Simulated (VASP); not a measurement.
Set up this calculation in VASP 6.6.1, as the native input.

- Task: single point
- Functional: LDA
- Potentials or basis: VASP PAW LDA potentials, release 64 (Na_pv, F)
- Cutoff: 600 eV
- k mesh: 8 × 8 × 8
- Occupations: gaussian, width 0.02 eV
- Spin: no spin polarisation
- Dipole correction: no
- Further INCAR settings: ALGO = Normal; EDIFF = 1e-06; NBANDS = 14

The structure of NaF lies in POSCAR:

```
NaF
1.0
    0.0000000000      2.2511314900      2.2511314900
    2.2511314900      0.0000000000      2.2511314900
    2.2511314900      2.2511314900      0.0000000000
Na F
1 1
Direct
    0.0000000000      0.0000000000      0.0000000000
    0.5000000000      0.5000000000      0.5000000000
```

One way to write it, as run:

INCAR

```
ALGO = Normal
EDIFF = 1E-6
ENCUT = 600
GGA = CA
GGA_COMPAT = False
ISIF = 2
ISMEAR = 0
LASPH = True
LCHARG = False
LREAL = False
LWAVE = False
NBANDS = 14
NELM = 120
PREC = Accurate
SIGMA = 0.02
```

KPOINTS

```
k-points
0
Gamma
  8 8 8
```

Potentials or basis: VASP PAW LDA potentials, release 64 (Na_pv, F).

Command:

```bash
$ cat potpaw_LDA.64/Na_pv/POTCAR potpaw_LDA.64/F/POTCAR > POTCAR
$ mpirun -np 1 vasp_std > vasp.out
```

Results of the run:

- Pressure: -0.1 GPa
- Band gap on the k mesh: 6.44 eV

Run time: 6.9 s on 1 thread of Intel Xeon 8481C, with other jobs on the host, peak memory 0.14 GiB.
